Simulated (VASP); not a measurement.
Wanted: the native input for a VASP 6.6.1 run.

* Task: single point
* Functional: PBE
* Potentials or basis: VASP PAW PBE potentials, release 64 (Sr_sv, Zn, As)
* Cutoff: 400 eV
* k mesh: 2 × 2 × 2
* Occupations: gaussian, width 0.1 eV
* Spin: no spin polarisation
* Dipole correction: no
* Further INCAR settings: ALGO = Normal; EDIFF = 1e-06; NBANDS = 72

The structure of Sr2Zn2As3 lies in POSCAR:

```
Sr2Zn2As3
1.0
    6.6947470000     -0.6941430000     -0.1075700000
    0.9704300000      7.3130230000      0.1249090000
   -0.6110830000      0.5643590000      7.2525990000
Sr Zn As
4 4 6
Direct
    0.5971479525      0.1733435783      0.5391399734
    0.8571121259      0.3700376119      0.1316800396
    0.1541136355      0.9479816140      0.5521796487
    0.6763433044      0.7216265275      0.4223474373
    0.2476904664      0.1592164923      0.1784036992
    0.1748849197      0.5016698484      0.9038130044
    0.3969597529      0.5077209632      0.2243390325
    0.7303890144      0.0124934109      0.9212572495
    0.2626945004      0.8315154438      0.0252711180
    0.8451380506      0.7210662210      0.8310486819
    0.0600546864      0.2029329212      0.8223762177
    0.4636475516      0.2662138609      0.8837718809
    0.2690735415      0.4696715558      0.5443461077
    0.4390888712      0.6857464164      0.7470389430
```

The input as run:

INCAR

```
SYSTEM = Sr2Zn2As3
PREC = Accurate
ENCUT = 400
EDIFF = 1E-6
ISMEAR = 0
SIGMA = 0.1
LREAL = .FALSE.
LASPH = .TRUE.
NELM = 120
ALGO = Normal
ISIF = 2
LWAVE = .FALSE.
LCHARG = .FALSE.
GGA = PE
NBANDS = 72
GGA_COMPAT = .FALSE.
```

KPOINTS

```
regular mesh
0
G
  2 2 2
  0 0 0
```

Potentials or basis: VASP PAW PBE potentials, release 64 (Sr_sv, Zn, As).

The run is started by

```bash
$ cat potpaw_PBE.64/Sr_sv/POTCAR potpaw_PBE.64/Zn/POTCAR potpaw_PBE.64/As/POTCAR > POTCAR
$ mpirun -np 1 vasp_std > vasp.out
```

Results of the run:

| Item | Value |
| --- | --- |
| Pressure | 4.0 GPa |
| Largest force | 1.712 eV/Å |
| Band gap on the k mesh | zero (bands 59 and 60 overlap by 0.46 eV) |

Caveat: the k points lie up to 0.47 Å⁻¹ apart.

Wall time 4.6 min on 1 thread of Intel(R) Xeon(R) Processor (Emerald Rapids), with other jobs on the host, peak memory 0.39 GiB.
